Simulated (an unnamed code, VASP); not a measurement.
## One calculation of Zn2GeN3, two programs

```
CELL_PARAMETERS angstrom
2.55279 -4.87851 0.00000
2.55279 4.87851 0.00000
0.00000 0.00000 3.04193
ATOMIC_POSITIONS crystal
Zn 0.00000 0.50000 0.50000
Zn 0.50000 0.00000 0.50000
Ge 0.50000 0.50000 0.00000
N 0.31817 0.68183 0.00000
N 0.68183 0.31817 0.00000
N 0.00000 0.00000 0.50000
```

Change from the starting cell: species swapped into the CeAl2Cu3 type (Cmmm, No. 65).

Alike in both runs: task relaxation of cell and atoms; functional PBE; k mesh 8 × 8 × 12; occupations gaussian, width 0.1 eV; no spin polarisation.

|  | VASP | unnamed code |
| --- | --- | --- |
| version | VASP 6.6.1 | unnamed code |
| potentials or method | VASP PAW PBE potentials, release 64 (Zn, Ge_d, N) | scalar-relativistic, plane waves, PAW |
| plane-wave cutoff (eV) | 600 | 420 |
| valence electrons in the cell | 53 | 53 |

```tsv
	VASP	unnamed code	unnamed code less VASP
gap on the k mesh at the Fermi level, each at its own relaxed structure (eV)	none	none	-
relaxed volume (Å³/atom)	12.63	12.60	-0.029
relaxed length of the cell vector where the two differ most in proportion (Å)	3.062	3.054	-0.0086
```

A gap of «none» marks a metal or a gap that the smearing closes.

Time and hardware:

- unnamed code: 81 s of wall time on 1 thread of an Intel Xeon 6975P-C (Granite Rapids), started by `dft run input.yaml --threads 1 --pin off --max-ram 2560MiB --backend cpu --events-out ev --progress --plain --runs-dir out`.

Each run was timed once on a shared host, so it is rough. The unnamed code's time covers its whole relaxation, of 7 steps. The unnamed code was a development build. These times show the scale of the cost.
